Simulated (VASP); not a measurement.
# SiS2 (a cell with a defect) in VASP: single point with r2SCAN

Aim: the single point of SiS2 (a cell with a defect) with r2SCAN.

Program: VASP 6.6.1. These are calculated values, not measurements. Logs are shortened: lines on timing, memory, paths and dates and some standing lists are left out, and cuts for length are marked.

**1. The cell of the first run**

The cell holds a defect, 12 atoms: a = 10.369 Å, b = 5.855 Å, c = 6.083 Å, α = 117.84°, β = 80.32°, γ = 106.76°.

**2. Single point, r2SCAN**

Contents of POSCAR:

```
SiS2
1.0
   -4.8239250000      2.9591300000      8.6878890000
    0.0485930000     -5.8546090000      0.0065840000
    4.5784700000      2.8823390000      2.7809530000
S Si
8 4
Direct
    0.4439130000      0.3766150000      0.7083260000
    0.9459980000      0.8567620000      0.1700050000
    0.0625410000      0.1527710000      0.7994090000
    0.5577680000      0.6532940000      0.3327770000
    0.1768660000      0.5207240000      0.4598920000
    0.7012880000      0.0239460000      0.9035600000
    0.7998750000      0.4770430000      0.5821690000
    0.3693860000      0.3668190000      0.3584630000
    0.3088320000      0.9893890000      0.0971160000
    0.1215540000      0.1104030000      0.1444900000
    0.6301980000      0.6248790000      0.6210580000
    0.8647790000      0.8771690000      0.8913010000
```

Contents of INCAR.step1:

```
ALGO = Normal ; EDIFF = 1E-5
ENCUT = 440 ; GGA = PE
GGA_COMPAT = False ; ISMEAR = -1
LASPH = True ; LCHARG = False
LREAL = False ; LWAVE = True
NBANDS = 44 ; NELECT = 63.0
NELM = 120 ; PREC = Accurate
SIGMA = 0.1
```

Contents of INCAR.step2:

```
ALGO = Normal ; EDIFF = 1E-6
ENCUT = 440 ; GGA_COMPAT = False
ISIF = 2 ; ISMEAR = -1
ISTART = 1 ; LASPH = True
LCHARG = True ; LELF = True
LMIXTAU = True ; LREAL = False
LVHAR = True ; LWAVE = False
METAGGA = R2SCAN ; NBANDS = 44
NELECT = 63.0 ; NELM = 120
PREC = Accurate ; SIGMA = 0.1
```

Contents of KPOINTS:

```
Automatic mesh
0
Gamma
  2 4 4
  0 0 0.5
```

Potentials or basis: VASP PAW PBE potentials, release 64 (S, Si).

The run is started by

```console
cat potpaw_PBE.64/S/POTCAR potpaw_PBE.64/Si/POTCAR > POTCAR
cp INCAR.step1 INCAR
mpirun -np 1 vasp_std > vasp.out
cp INCAR.step2 INCAR
mpirun -np 1 vasp_std > vasp.out
```

OUTCAR:

```text
EDIFF = 1E-6
   ENCUT = 440
   ISIF = 2
   ISMEAR = -1
   ISTART = 1
   LASPH = True
   LREAL = False
   METAGGA = R2SCAN
   NELECT = 63.0
   NELM = 120
   PREC = Accurate

 ion  position               nearest neighbor table
   1  0.444  0.377  0.708-  11 2.21   8 2.35
   2  0.946  0.857  0.170-  10 2.03  12 2.08
   3  0.063  0.153  0.799-  12 2.38  10 2.42
   4  0.558  0.653  0.333-  11 2.11   8 2.21
   5  0.177  0.521  0.460-  10 2.25   8 2.30
   6  0.701  0.024  0.904-  12 2.09  11 2.15
   7  0.800  0.477  0.582-  11 2.11  12 2.21
   8  0.369  0.367  0.358-   9 2.01   4 2.21   5 2.30   1 2.35  10 2.76
   9  0.309  0.989  0.097-   8 2.01  10 2.18
  10  0.122  0.110  0.144-   2 2.03   9 2.18   5 2.25   3 2.42   8 2.76  12 2.94
  11  0.630  0.625  0.621-   7 2.11   4 2.11   6 2.15   1 2.21  12 2.79
  12  0.865  0.877  0.891-   2 2.08   6 2.09   7 2.21   3 2.38  11 2.79  10 2.94

  LATTYP: Found a triclinic cell.
 ALAT       =     6.1655870349
 B/A-ratio  =     0.9495956063
 C/A-ratio  =     1.8614808169
 COS(alpha) =     0.0021268641
 COS(beta)  =     0.4397248812
 COS(gamma) =     0.4887942566

  Lattice vectors:

 A1 = (  -4.6270630000,   2.9722700000,  -2.7875370000)
 A2 = (  -0.0485930000,   5.8546090000,  -0.0065840000)
 A3 = (   0.1968620000,   0.0131400000, -11.4754260000)

Analysis of symmetry for initial positions (statically):
=====================================================================
 Subroutine PRICEL returns:
 Original cell was already a primitive cell.

 Routine SETGRP: Setting up the symmetry group for a
 triclinic supercell.

 Subroutine GETGRP returns: Found  1 space group operations
 (whereof  1 operations were pure point group operations)
 out of a pool of  2 trial point group operations.

The static configuration has the point symmetry C_1 .

Analysis of symmetry for dynamics (positions and initial velocities):
=====================================================================
 Subroutine PRICEL returns:
 Original cell was already a primitive cell.

 Routine SETGRP: Setting up the symmetry group for a
 triclinic supercell.

 Subroutine GETGRP returns: Found  1 space group operations
 (whereof  1 operations were pure point group operations)
 out of a pool of  2 trial point group operations.

The dynamic configuration has the point symmetry C_1 .

 Subroutine INISYM returns: Found  1 space group operations
 (whereof  1 operations are pure point group operations),
 and found     1 'primitive' translations

----------------------------------------------------------------------------------------

                                     Primitive cell

  volume of cell :     312.4181

  direct lattice vectors                    reciprocal lattice vectors
    -4.823925000  2.959130000  8.687889000    -0.052174857 -0.000336057  0.086247285
     0.048593000 -5.854609000  0.006584000     0.053813270 -0.170260133  0.087870949
     4.578470000  2.882339000  2.780953000     0.162870447  0.001452961  0.089938456

  length of vectors
    10.368515710  5.854814358  6.083088462     0.100801403  0.199011770  0.186058645

  position of ions in fractional coordinates (direct lattice)
     0.443913000  0.376615000  0.708326000
     0.945998000  0.856762000  0.170005000
     0.062541000  0.152771000  0.799409000
     0.557768000  0.653294000  0.332777000
     0.176866000  0.520724000  0.459892000
     0.701288000  0.023946000  0.903560000
     0.799875000  0.477043000  0.582169000
     0.369386000  0.366819000  0.358463000
     0.308832000  0.989389000  0.097116000
     0.121554000  0.110403000  0.144490000
     0.630198000  0.624879000  0.621058000
     0.864779000  0.877169000  0.891301000

  ion indices of the primitive-cell ions
   primitive index   ion index
                 1           1
                 2           2
                 3           3
                 4           4
                 5           5
                 6           6
                 7           7
                 8           8
                 9           9
                10          10
                11          11
                12          12

----------------------------------------------------------------------------------------

 KPOINTS: Automatic mesh

Automatic generation of k-mesh.
 Grid dimensions read from file:
 generate k-points for:    2    4    4

 Generating k-lattice:

  Cartesian coordinates                     Fractional coordinates (reciprocal lattice)
    -0.026087428 -0.000168028  0.043123643     0.500000000 -0.000000000 -0.000000000
     0.013453318 -0.042565033  0.021967737     0.000000000  0.250000000 -0.000000000
     0.040717612  0.000363240  0.022484614     0.000000000  0.000000000  0.250000000

  Length of vectors
     0.050400701  0.049752943  0.046514661

  Shift w.r.t. Gamma in fractional coordinates (k-lattice)
     0.000000000  0.000000000  0.500000000

 Subroutine IBZKPT returns following result:
 ===========================================

 Found     16 irreducible k-points:

 Following reciprocal coordinates:
            Coordinates               Weight
 -0.000000 -0.000000  0.125000      2.000000
  0.500000  0.000000  0.125000      2.000000
 -0.000000  0.250000  0.125000      2.000000
  0.500000  0.250000  0.125000      2.000000
 -0.000000  0.500000  0.125000      2.000000
  0.500000  0.500000  0.125000      2.000000
[... 8 lines left out ...]
 -0.000000 -0.250000  0.375000      2.000000
  0.500000 -0.250000  0.375000      2.000000
   k-points           NKPTS =     16   k-points in BZ     NKDIM =     16   number of bands    NBANDS=     44
   number of dos      NEDOS =    301   number of ions     NIONS =     12
   total plane-waves  NPLWV = 120960
   dimension x,y,z NGX =    72 NGY =   40 NGZ =   42
   dimension x,y,z NGXF=   144 NGYF=   80 NGZF=   84
   ions per type =               8   4
   NGX,Y,Z   is equivalent  to a cutoff of  11.54, 11.36, 11.48 a.u.
   NGXF,Y,Z  is equivalent  to a cutoff of  23.09, 22.72, 22.96 a.u.
 SYSTEM =  unknown system
   PREC   = accura    normal or accurate (medium, high low for compatibility)
   ISTART =      1    job   : 0-new  1-cont  2-samecut
   ICHARG =      0    charge: 1-file 2-atom 10-const
   ISPIN  =      1    spin polarized calculation?
   LNONCOLLINEAR =      F non collinear calculations
   LSORBIT =      F    spin-orbit coupling
   LASPH  =      T    aspherical Exc in radial PAW
   ENCUT  =  440.0 eV  32.34 Ry    5.69 a.u.  17.73 10.01 10.40*2*pi/ulx,y,z
   NELM   =    120;   NELMIN=  2; NELMDL=  0     # of ELM steps
   EDIFF  = 0.1E-05   stopping-criterion for ELM
   LREAL  =      F    real-space projection
   EDIFFG = 0.1E-04   stopping-criterion for IOM
   NSW    =      0    number of steps for IOM
   IBRION =     -1    ionic relax: 0-MD 1-quasi-New 2-CG
   NFREE  =      0    steps in history (QN), initial steepest desc. (CG)
   ISIF   =      2    stress and relaxation
   ISYM   =      2    0-nonsym 1-usesym 2-fastsym
   POTIM  = 0.5000    time-step for ionic-motion
   TEBEG  =    0.0;   TEEND  =   0.0 temperature during run
   PSTRESS=    0.0 pullay stress
   NELECT =      63.0000    total number of electrons
   NUPDOWN=      -1.0000    fix difference up-down
   EMIN   =  10.00;   EMAX   =-10.00  energy-range for DOS
   EFERMI =   0.00;   METHOD = LEGACY
   ISMEAR =    -1;   SIGMA  =   0.10  broadening in eV -4-tet -1-fermi 0-gaus
   EFERMI_NEDOS =   21; number of points for ismear=-14 and -15
   IALGO  =     38    algorithm
   IMIX   =      4    mixing-type and parameters
     AMIX     =   0.40;   BMIX     =  1.00
     AMIX_MAG =   1.60;   BMIX_MAG =  1.00
  volume/ion in A,a.u.               =      26.03       175.69
  Fermi-wavevector in a.u.,A,eV,Ry     =   0.960011  1.814158 12.539421  0.921621
  Thomas-Fermi vector in A             =   2.089258
   LORBIT       =      0    0 simple, 1 ext, 2 COOP (PROOUT), +10 PAW based schemes
   METAGGA = R2SCAN    functional components
   LHFCALC =     F    Hartree Fock is set to
   AEXX    =    0.0000 exact exchange contribution
   IVDW    =     0    specifies the selected vdW correction
   LEPSILON=     F    determine dielectric tensor
   LRPA    =     F    only Hartree local field effects (RPA)
 non-spin polarized calculation
  energy-cutoff  :      440.00
  volume of cell :      312.42
 maximum number of plane-waves:      6566
 NGX is ok and might be reduce to    72
   NGX = 35   NGY = 21   NGZ = 21

 number of electron      62.9999994 magnetization

 Free energy of the ion-electron system (eV)
  ---------------------------------------------------
  ext. energy  EPLUGINS =         0.00000000
  ---------------------------------------------------
  free energy    TOTEN  =      -101.71404495 eV

  energy without entropy =     -101.54711810  energy(sigma->0) =     -101.63058153

 E-fermi :   1.9689     XC(G=0):  -8.4518

 val. band max:        1.9675793007   @ k =   0.5000   0.5000   0.3750
 cond. band min:       1.9909228982   @ k =   0.0000  -0.2500   0.1250
 fundamental gap:      0.0233435975
 Fermi energy:         1.9688908508

 k-point     1 :      -0.0000   -0.0000    0.1250
  band No.  band energies     occupation
      1     -15.3119      2.00000
      2     -13.1023      2.00000
      3     -12.6593      2.00000
      4     -11.7743      2.00000
      5     -11.1530      2.00000
      6     -10.7872      2.00000
[... 35 lines left out ...]
     42       7.4427      0.00000
     43       7.7498      0.00000
[... 648 lines left out ...]
      2     -13.1580      2.00000
      3     -12.3489      2.00000
      4     -11.9886      2.00000
      5     -11.2652      2.00000
      6     -10.8233      2.00000
[... 35 lines left out ...]
     42       7.3377      0.00000
     43       7.5415      0.00000
 [bands above 43 left out]

------------------------ aborting loop because EDIFF is reached ----------------------------------------

  FORCE on cell =-STRESS in cart. coord.  units (eV):
  Direction    XX          YY          ZZ          XY          YZ          ZX
  --------------------------------------------------------------------------------------
  -------------------------------------------------------------------------------------
  Total       -9.1485663     -8.1392454    -10.7528780     -5.0321901      0.5468353     -0.1119939
  in kB      -46.9166970    -41.7405850    -55.1441071    -25.8066380      2.8043419     -0.5743395
  external PRESSURE =     -47.9337964 kB  Pullay stress =       0.0000000 kB

 VOLUME and BASIS-vectors are now :
 -----------------------------------------------------------------------------
  energy-cutoff  :      440.00
  volume of cell :      312.42
      direct lattice vectors                 reciprocal lattice vectors
    -4.823925000  2.959130000  8.687889000    -0.052174857 -0.000336057  0.086247285
     0.048593000 -5.854609000  0.006584000     0.053813270 -0.170260133  0.087870949
     4.578470000  2.882339000  2.780953000     0.162870447  0.001452961  0.089938456

 POSITION                                       TOTAL-FORCE (eV/Angst)
 -----------------------------------------------------------------------------------
      1.11995      1.15030      5.82897        -0.888497     -0.776255      0.076158
     -3.74343     -1.72666      8.69714         1.765009      1.592775     -0.827125
      3.36580      1.59482      2.76747         2.059871      2.244958      0.228031
     -1.13528     -1.21510      5.77556        -0.076069      0.061399     -0.919158
      1.27772     -1.19970      2.81896        -0.915548      0.403051      0.662432
      0.75513      4.53937      8.60563         0.573933     -0.077370     -0.339749
     -1.16991      1.25204      8.57135         0.265914     -0.288438      0.466495
     -0.12285     -0.02131      4.20847         2.288186     -1.933133      0.850435
     -0.99706     -4.59869      2.95969        -2.926870      3.001261      0.072936
      0.08054      0.12980      1.45859        -0.507574     -3.831565     -1.200736
     -0.16617     -0.00348      7.20634         1.119458      0.590907      0.423315
     -0.04821     -0.00746      9.99755        -2.757812     -0.987590      0.506968
 -----------------------------------------------------------------------------------
    total drift:                                0.000143     -0.000164      0.000279

  FREE ENERGIE OF THE ION-ELECTRON SYSTEM (eV)
  ---------------------------------------------------
  free  energy   TOTEN  =      -101.7140449498 eV

  energy  without entropy=     -101.5471181043  energy(sigma->0) =     -101.63058153
```

It took 11 min on 1 thread of Oxide Virtual Turin-like, shared host; peak memory 0.37 GiB.

What came out:

| Item | Value |
| --- | --- |
| Free energy | -101.7140 eV |
| Largest force | 4.193 eV/Å |

Forces on the atoms (eV/Å):
```
S   -0.888 -0.776  0.076
S    1.765  1.593 -0.827
S    2.060  2.245  0.228
S   -0.076  0.061 -0.919
S   -0.916  0.403  0.662
S    0.574 -0.077 -0.340
S    0.266 -0.288  0.466
S    2.288 -1.933  0.850
Si  -2.927  3.001  0.073
Si  -0.508 -3.832 -1.201
Si   1.119  0.591  0.423
Si  -2.758 -0.988  0.507
```

Caveat: the cell carries a net charge on a neutralising background, which shifts energy and pressure; the cell is charged against a uniform background, so pressure and absolute levels hang on convention; the PAW data sets were made with another functional, which shifts forces and pressure a little; an odd number of electrons without spin polarisation forces a metal; a magnetic or distorted state may lie lower.
